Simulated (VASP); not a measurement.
# Tl2Zn (P-6m2) in VASP: notebook

Tl2Zn is run at these levels: PBE; tasks: single point.

All numbers are computed with VASP 6.6.1; they aren't measurements. Logs are shortened: lines on timing, memory, paths and dates and some standing lists are left out, and cuts for length are marked.

## 1. The cell of the first run

The structure is hexagonal, space group P-6m2 (No. 187). The conventional cell has a = 3.582 Å, b = 3.582 Å, c = 7.428 Å, α = 90.00°, β = 90.00°, γ = 120.00°. Within 3.9 Å of Zn (site symmetry -6m2) lie 6 Tl at 2.98 Å and 6 Zn at 3.58 Å. Tl (site symmetry 3m) has 3 Zn at 2.98 Å and 7 Tl at 3.13 to 3.58 Å within 3.9 Å.

The cell was generated, and may not be a known phase.

## 2. Single point, PBE

Input file INCAR:

```
PREC = Accurate
ENCUT = 500
EDIFF = 1E-6
ISMEAR = 0
SIGMA = 0.1
LREAL = F
LASPH = T
NELM = 120
ALGO = Normal
ISIF = 2
LWAVE = F
LCHARG = F
GGA = PE
NBANDS = 26
GGA_COMPAT = F
```

Input file KPOINTS:

```
Automatic mesh
0
Gamma
  6 6 4
```

Input file POSCAR:

```
Tl2Zn
1.0
    3.5815695575      0.0000000000      0.0000000000
   -1.7907847788      3.1017302222      0.0000000000
    0.0000000000      0.0000000000      7.4277999592
Zn Tl
1 2
Direct
    0.0000000000      0.0000000000      0.5000000000
    0.6666666667      0.3333333333      0.2105207872
    0.6666666667      0.3333333333      0.7894792128
```

Potentials or basis: VASP PAW PBE potentials, release 64 (Zn, Tl_d).

On the command line:

```
cat potpaw_PBE.64/Zn/POTCAR potpaw_PBE.64/Tl_d/POTCAR > POTCAR
mpirun -np 1 vasp_std > vasp.out
```

OUTCAR:

```text
PREC = Accurate
   ENCUT = 500
   EDIFF = 1E-6
   ISMEAR = 0
   LREAL = F
   LASPH = T
   NELM = 120
   ISIF = 2
   GGA = PE

 ion  position               nearest neighbor table
   1  0.000  0.000  0.500-   2 2.98   3 2.98   2 2.98   3 2.98   2 2.98   3 2.98
   2  0.667  0.333  0.211-   1 2.98   1 2.98   1 2.98   3 3.13
   3  0.667  0.333  0.789-   1 2.98   1 2.98   1 2.98   2 3.13

  LATTYP: Found a hexagonal cell.
 ALAT       =     3.5815695575
 C/A-ratio  =     2.0738952127

  Lattice vectors:

 A1 = (   3.5815695575,   0.0000000000,   0.0000000000)
 A2 = (  -1.7907847788,   3.1017302222,   0.0000000000)
 A3 = (   0.0000000000,   0.0000000000,   7.4277999592)

Analysis of symmetry for initial positions (statically):
=====================================================================
 Subroutine PRICEL returns:
 Original cell was already a primitive cell.

 Routine SETGRP: Setting up the symmetry group for a
 hexagonal supercell.

 Subroutine GETGRP returns: Found 12 space group operations
 (whereof 12 operations were pure point group operations)
 out of a pool of 24 trial point group operations.

The static configuration has the point symmetry D_3h.

Analysis of symmetry for dynamics (positions and initial velocities):
=====================================================================
 Subroutine PRICEL returns:
 Original cell was already a primitive cell.

 Routine SETGRP: Setting up the symmetry group for a
 hexagonal supercell.

 Subroutine GETGRP returns: Found 12 space group operations
 (whereof 12 operations were pure point group operations)
 out of a pool of 24 trial point group operations.

The dynamic configuration has the point symmetry D_3h.

 Subroutine INISYM returns: Found 12 space group operations
 (whereof 12 operations are pure point group operations),
 and found     1 'primitive' translations

----------------------------------------------------------------------------------------

                                     Primitive cell

  volume of cell :      82.5159

  direct lattice vectors                    reciprocal lattice vectors
     3.581569557  0.000000000  0.000000000     0.279207198  0.161200351  0.000000000
    -1.790784779  3.101730222  0.000000000     0.000000000  0.322400702  0.000000000
     0.000000000  0.000000000  7.427799959     0.000000000  0.000000000  0.134629366

  length of vectors
     3.581569557  3.581569558  7.427799959     0.322400702  0.322400702  0.134629366

  position of ions in fractional coordinates (direct lattice)
     0.000000000  0.000000000  0.500000000
     0.666666667  0.333333333  0.210520787
     0.666666667  0.333333333  0.789479213

  ion indices of the primitive-cell ions
   primitive index   ion index
                 1           1
                 2           2
                 3           3

----------------------------------------------------------------------------------------

 KPOINTS: Automatic mesh

Automatic generation of k-mesh.
 Grid dimensions read from file:
 generate k-points for:    6    6    4

 Generating k-lattice:

  Cartesian coordinates                     Fractional coordinates (reciprocal lattice)
     0.046534533  0.026866725  0.000000000     0.166666667  0.000000000  0.000000000
     0.000000000  0.053733450  0.000000000     0.000000000  0.166666667  0.000000000
     0.000000000  0.000000000  0.033657342     0.000000000  0.000000000  0.250000000

  Length of vectors
     0.053733450  0.053733450  0.033657342

  Shift w.r.t. Gamma in fractional coordinates (k-lattice)
     0.000000000  0.000000000  0.000000000

 Subroutine IBZKPT returns following result:
 ===========================================

 Found     21 irreducible k-points:

 Following reciprocal coordinates:
            Coordinates               Weight
  0.000000  0.000000  0.000000      1.000000
  0.166667  0.000000  0.000000      6.000000
  0.333333  0.000000  0.000000      6.000000
  0.500000  0.000000  0.000000      3.000000
  0.166667  0.166667  0.000000      6.000000
  0.333333  0.166667  0.000000     12.000000
[... 13 lines left out ...]
  0.333333  0.166667  0.500000     12.000000
  0.333333  0.333333  0.500000      2.000000
   k-points           NKPTS =     21   k-points in BZ     NKDIM =     21   number of bands    NBANDS=     26
   number of dos      NEDOS =    301   number of ions     NIONS =      3
   total plane-waves  NPLWV =  42336
   dimension x,y,z NGX =    28 NGY =   28 NGZ =   54
   dimension x,y,z NGXF=    56 NGYF=   56 NGZF=  108
   ions per type =               1   2
   NGX,Y,Z   is equivalent  to a cutoff of  13.00, 13.00, 12.09 a.u.
   NGXF,Y,Z  is equivalent  to a cutoff of  25.99, 25.99, 24.17 a.u.
 SYSTEM =  unknown system
   PREC   = accura    normal or accurate (medium, high low for compatibility)
   ISTART =      0    job   : 0-new  1-cont  2-samecut
   ICHARG =      2    charge: 1-file 2-atom 10-const
   ISPIN  =      1    spin polarized calculation?
   LNONCOLLINEAR =      F non collinear calculations
   LSORBIT =      F    spin-orbit coupling
   LASPH  =      T    aspherical Exc in radial PAW
   ENCUT  =  500.0 eV  36.75 Ry    6.06 a.u.   6.53  6.53 13.54*2*pi/ulx,y,z
   NELM   =    120;   NELMIN=  2; NELMDL= -5     # of ELM steps
   EDIFF  = 0.1E-05   stopping-criterion for ELM
   LREAL  =      F    real-space projection
   EDIFFG = 0.1E-04   stopping-criterion for IOM
   NSW    =      0    number of steps for IOM
   IBRION =     -1    ionic relax: 0-MD 1-quasi-New 2-CG
   NFREE  =      0    steps in history (QN), initial steepest desc. (CG)
   ISIF   =      2    stress and relaxation
   ISYM   =      2    0-nonsym 1-usesym 2-fastsym
   POTIM  = 0.5000    time-step for ionic-motion
   TEBEG  =    0.0;   TEEND  =   0.0 temperature during run
   PSTRESS=    0.0 pullay stress
   NELECT =      38.0000    total number of electrons
   NUPDOWN=      -1.0000    fix difference up-down
   EMIN   =  10.00;   EMAX   =-10.00  energy-range for DOS
   EFERMI =   0.00;   METHOD = LEGACY
   ISMEAR =     0;   SIGMA  =   0.10  broadening in eV -4-tet -1-fermi 0-gaus
   EFERMI_NEDOS =   21; number of points for ismear=-14 and -15
   IALGO  =     38    algorithm
   IMIX   =      4    mixing-type and parameters
     AMIX     =   0.40;   BMIX     =  1.00
     AMIX_MAG =   1.60;   BMIX_MAG =  1.00
  volume/ion in A,a.u.               =      27.51       185.61
  Fermi-wavevector in a.u.,A,eV,Ry     =   1.264222  2.389034 21.745625  1.598258
  Thomas-Fermi vector in A             =   2.397539
   LORBIT       =      0    0 simple, 1 ext, 2 COOP (PROOUT), +10 PAW based schemes
   GGA     = PE    functional components
   LHFCALC =     F    Hartree Fock is set to
   AEXX    =    0.0000 exact exchange contribution
   IVDW    =     0    specifies the selected vdW correction
   LEPSILON=     F    determine dielectric tensor
   LRPA    =     F    only Hartree local field effects (RPA)
 non-spin polarized calculation
 Gauss-broadening in eV      SIGMA  =   0.10
  energy-cutoff  :      500.00
  volume of cell :       82.52
 maximum number of plane-waves:      2133
 NGX is ok and might be reduce to    28

 number of electron      38.0000007 magnetization

 Free energy of the ion-electron system (eV)
  ---------------------------------------------------
  ext. energy  EPLUGINS =         0.00000000
  ---------------------------------------------------
  free energy    TOTEN  =        -5.14337799 eV

  energy without entropy =       -5.13653316  energy(sigma->0) =       -5.13995557

 E-fermi :   4.5262     XC(G=0):  -9.7927

 val. band max:        4.4886362532   @ k =   0.3333   0.3333   0.5000
 cond. band min:       4.5688390921   @ k =   0.3333   0.1667   0.0000
 fundamental gap:      0.0802028389
 Fermi energy:         4.5261564518

 k-point     1 :       0.0000    0.0000    0.0000
  band No.  band energies     occupation
      1      -7.1949      2.00000
      2      -6.8826      2.00000
      3      -6.8826      2.00000
      4      -6.8594      2.00000
      5      -6.8594      2.00000
      6      -6.7776      2.00000
[... 18 lines left out ...]
     25      13.7594      0.00000
     26      13.7595      0.00000

 k-point     2 :       0.1667    0.0000    0.0000
  band No.  band energies     occupation
      1      -7.1566      2.00000
      2      -6.9132      2.00000
      3      -6.8922      2.00000
      4      -6.8470      2.00000
      5      -6.8045      2.00000
      6      -6.7782      2.00000
[... 18 lines left out ...]
     25      12.6271      0.00000
     26      13.3735      0.00000

 k-point     3 :       0.3333    0.0000    0.0000
  band No.  band energies     occupation
      1      -7.1202      2.00000
      2      -7.0049      2.00000
      3      -6.9690      2.00000
      4      -6.9297      2.00000
      5      -6.8137      2.00000
      6      -6.7305      2.00000
[... 18 lines left out ...]
     25      11.1427      0.00000
     26      12.4163      0.00000

 k-point     4 :       0.5000    0.0000    0.0000
  band No.  band energies     occupation
      1      -7.1341      2.00000
      2      -7.0600      2.00000
      3      -7.0080      2.00000
      4      -6.9300      2.00000
      5      -6.8265      2.00000
      6      -6.7759      2.00000
[... 18 lines left out ...]
     25      10.8264      0.00000
     26      12.5820      0.00000

 k-point     5 :       0.1667    0.1667    0.0000
  band No.  band energies     occupation
      1      -7.1027      2.00000
      2      -6.9631      2.00000
      3      -6.9075      2.00000
      4      -6.8888      2.00000
      5      -6.8223      2.00000
      6      -6.7347      2.00000
[... 18 lines left out ...]
     25      10.8005      0.00000
     26      11.1601      0.00000

 k-point     6 :       0.3333    0.1667    0.0000
  band No.  band energies     occupation
      1      -7.0704      2.00000
      2      -7.0276      2.00000
      3      -6.9076      2.00000
      4      -6.9030      2.00000
      5      -6.8651      2.00000
      6      -6.7541      2.00000
[... 340 lines left out ...]
 k-point    18 :       0.5000    0.0000    0.5000
  band No.  band energies     occupation
      1      -7.1019      2.00000
      2      -7.0268      2.00000
      3      -7.0073      2.00000
      4      -6.8828      2.00000
      5      -6.8289      2.00000
      6      -6.8241      2.00000
[... 18 lines left out ...]
     25       9.8755      0.00000
     26      11.6749      0.00000

 k-point    19 :       0.1667    0.1667    0.5000
  band No.  band energies     occupation
      1      -7.0437      2.00000
      2      -6.9327      2.00000
      3      -6.8972      2.00000
      4      -6.8927      2.00000
      5      -6.8139      2.00000
      6      -6.7532      2.00000
[... 18 lines left out ...]
     25      12.8916      0.00000
     26      13.1041      0.00000

 k-point    20 :       0.3333    0.1667    0.5000
  band No.  band energies     occupation
      1      -7.0238      2.00000
      2      -6.9777      2.00000
      3      -6.9288      2.00000
      4      -6.8779      2.00000
      5      -6.8562      2.00000
      6      -6.7989      2.00000
[... 18 lines left out ...]
     25      10.7060      0.00000
     26      11.6967      0.00000

 k-point    21 :       0.3333    0.3333    0.5000
  band No.  band energies     occupation
      1      -6.9590      2.00000
      2      -6.9435      2.00000
      3      -6.9338      2.00000
      4      -6.8327      2.00000
      5      -6.7624      2.00000
      6      -6.7477      2.00000
[... 18 lines left out ...]
     25       9.2638      0.00000
     26      10.2193      0.00000

------------------------ aborting loop because EDIFF is reached ----------------------------------------

  FORCE on cell =-STRESS in cart. coord.  units (eV):
  Direction    XX          YY          ZZ          XY          YZ          ZX
  --------------------------------------------------------------------------------------
  -------------------------------------------------------------------------------------
  Total       -0.0013635     -0.0013635      0.7035236      0.0000000     -0.0000000      0.0000000
  in kB       -0.0264737     -0.0264737     13.6600306      0.0000000     -0.0000000      0.0000000
  external PRESSURE =       4.5356944 kB  Pullay stress =       0.0000000 kB

 VOLUME and BASIS-vectors are now :
 -----------------------------------------------------------------------------
  energy-cutoff  :      500.00
  volume of cell :       82.52
      direct lattice vectors                 reciprocal lattice vectors
     3.581569557  0.000000000  0.000000000     0.279207198  0.161200351  0.000000000
    -1.790784779  3.101730222  0.000000000     0.000000000  0.322400702  0.000000000
     0.000000000  0.000000000  7.427799959     0.000000000  0.000000000  0.134629366

 POSITION                                       TOTAL-FORCE (eV/Angst)
 -----------------------------------------------------------------------------------
      0.00000      0.00000      3.71390         0.000000     -0.000000      0.000000
      1.79078      1.03391      1.56371         0.000000      0.000000     -0.096099
      1.79078      1.03391      5.86409         0.000000      0.000000      0.096099
 -----------------------------------------------------------------------------------
    total drift:                               -0.000000      0.000000      0.000000

  FREE ENERGIE OF THE ION-ELECTRON SYSTEM (eV)
  ---------------------------------------------------
  free  energy   TOTEN  =        -5.1433779872 eV

  energy  without entropy=       -5.1365331615  energy(sigma->0) =       -5.13995557
```

It took 28 s on 1 thread of Intel Xeon Platinum 8375C at 2.90GHz (Ice Lake), shared host; peak memory 0.21 GiB.

What came out:

| Property | Result |
| --- | --- |
| Free energy | -5.1434 eV |
| Pressure | 0.5 GPa |
| Largest force | 0.096 eV/Å |
| Band gap on the k mesh | zero (bands 19 and 20 overlap by 4.10 eV) |

Forces on the atoms (eV/Å):
```
Zn   0.000  0.000  0.000
Tl   0.000  0.000 -0.096
Tl   0.000  0.000  0.096
```

Stress tensor (GPa, compression positive):
```
0.00 0.00 0.00
0.00 0.00 0.00
0.00 0.00 1.37
```

Levels at points of the mesh, in eV from the Fermi level:
```
           k point  band 17  band 18  band 19  band 20  band 21  band 22
(0.00, 0.00, 0.00)    -6.93    -4.67     2.85     4.47     6.68     6.68
(0.50, 0.00, 0.00)    -3.79    -3.51    -1.29    -1.04     1.22     3.35
(0.00, 0.00, 0.50)    -6.93    -1.93    -1.36     7.26     7.26     7.73
(0.50, 0.00, 0.50)    -5.04    -3.02    -2.14     1.39     2.01     2.90
```

Caveat: spin-orbit coupling is left out, which moves the levels of the heavy elements.

## 3. Single point, PBE

This run uses another cell than the first one, of 27.65 Å³/atom.

Input file INCAR:

```
SYSTEM = Tl2Zn
PREC = Accurate
ENCUT = 500
EDIFF = 1E-6
ISMEAR = 0
SIGMA = 0.1
LREAL = .False.
LASPH = .True.
NELM = 120
ALGO = Normal
ISIF = 2
LWAVE = .False.
LCHARG = .False.
GGA = PE
NBANDS = 26
GGA_COMPAT = .False.
```

Input file KPOINTS:

```
regular mesh
0
Gamma
  6 6 4
  0 0 0
```

Input file POSCAR:

```
Tl2Zn
1.0
    3.5671188056      0.0000000000      0.0000000000
   -1.7835594028      3.0892155040      0.0000000000
    0.0000000000      0.0000000000      7.5276445872
Zn Tl
1 2
Direct
    0.0000000000      0.0000000000      0.5000000000
    0.6666666667      0.3333333333      0.2081615183
    0.6666666667      0.3333333333      0.7918384817
```

Potentials or basis: VASP PAW PBE potentials, release 64 (Zn, Tl_d).

On the command line:

```
cat potpaw_PBE.64/Zn/POTCAR potpaw_PBE.64/Tl_d/POTCAR > POTCAR
mpirun -np 1 vasp_std > vasp.out
```

Run time: 38 s. Hardware: 1 thread of Intel Xeon 8481C, shared host; peak memory 0.22 GiB.

It converged, with:

- Free energy: -5.1516 eV
- Pressure: 0.1 GPa
- Largest force: 0.022 eV/Å
- Band gap on the k mesh: zero (bands 19 and 20 overlap by 4.16 eV)

Forces in eV/Å, atoms in the order of the input:
```
Zn   0.000  0.000  0.000
Tl   0.000  0.000 -0.022
Tl   0.000  0.000  0.022
```

Stress tensor (GPa, compression positive):
```
-0.07  0.00  0.00
 0.00 -0.07  0.00
 0.00  0.00  0.37
```

Levels at points of the mesh, in eV from the Fermi level:
```
           k point  band 17  band 18  band 19  band 20  band 21  band 22
(0.00, 0.00, 0.00)    -6.87    -4.71     2.65     4.15     6.87     6.87
(0.50, 0.00, 0.00)    -3.79    -3.42    -1.25    -1.04     1.12     3.50
(0.00, 0.00, 0.50)    -6.87    -2.10    -1.45     7.46     7.46     7.85
(0.50, 0.00, 0.50)    -4.94    -2.93    -2.14     1.29     1.95     2.73
```

Caveat: spin-orbit coupling is left out, which moves the levels of the heavy elements.

The gap in the log of VASP goes by the Fermi energy; the results here count the filled bands.